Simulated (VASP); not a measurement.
Here is a VASP 6.6.1 calculation.

INCAR

```
SYSTEM = CoSn
PREC     = Accurate       ! precision mode
ENCUT    = 520            ! plane-wave cutoff, eV
EDIFF    = 1E-7           ! SCF threshold, eV
ISMEAR   = 0              ! smearing method
SIGMA    = 0.1            ! smearing width, eV
LREAL    = .False.        ! projectors in reciprocal space
LASPH    = .True.         ! aspherical terms in the spheres
NELM     = 100            ! most SCF steps
ALGO     = Fast           ! electronic algorithm
ISIF     = 2              ! what is computed and relaxed
LWAVE    = .False.        ! write WAVECAR
LCHARG   = .False.        ! write CHGCAR
GGA      = PS             ! functional
NBANDS   = 44             ! bands
```

KPOINTS

```
Automatic mesh
0
Gamma
  12 12 8
  0 0 0
```

File POSCAR:

```
CoSn
1.0
    5.0109271822      0.0000000000      0.0000000000
   -2.5054635911      4.3395902363      0.0000000000
    0.0000000000      0.0000000000      4.2685152126
Co Sn
3 3
Direct
    0.0000000000      0.5000000000      0.0000000000
    0.5000000000      0.5000000000      0.0000000000
    0.5000000000      0.0000000000      0.0000000000
    0.6666666667      0.3333333333      0.5000000000
    0.3333333333      0.6666666667      0.5000000000
    0.0000000000      0.0000000000      0.0000000000
```

Potentials or basis: VASP PAW PBE potentials, release 64 (Co, Sn_d).

Run with:

```bash
$ cat potpaw_PBE.64/Co/POTCAR potpaw_PBE.64/Sn_d/POTCAR > POTCAR
$ mpirun -np 1 vasp_std > vasp.out
```

(1) Predict the band gap on the k mesh.

(2) Predict the pressure.

Answers

(1) zero (an odd number of electrons rules out a gap without spin polarisation).

(2) 10.4 GPa.

Caveat: the cell differs from its parent crystal (biaxial strain in the a-b plane: -4.0 %); the stress differs along the axes, from -1 to 16 GPa; the PAW data sets were made with another functional, which shifts forces and pressure a little; spin-orbit coupling is left out, which moves the levels of the heavy elements; the run has no spin polarisation.

Time and hardware: the PBEsol single point behind this (6 atoms in its input) needed 8.8 min (wall time) on one MPI rank of Intel Xeon 8259CL. The host was shared with other jobs.
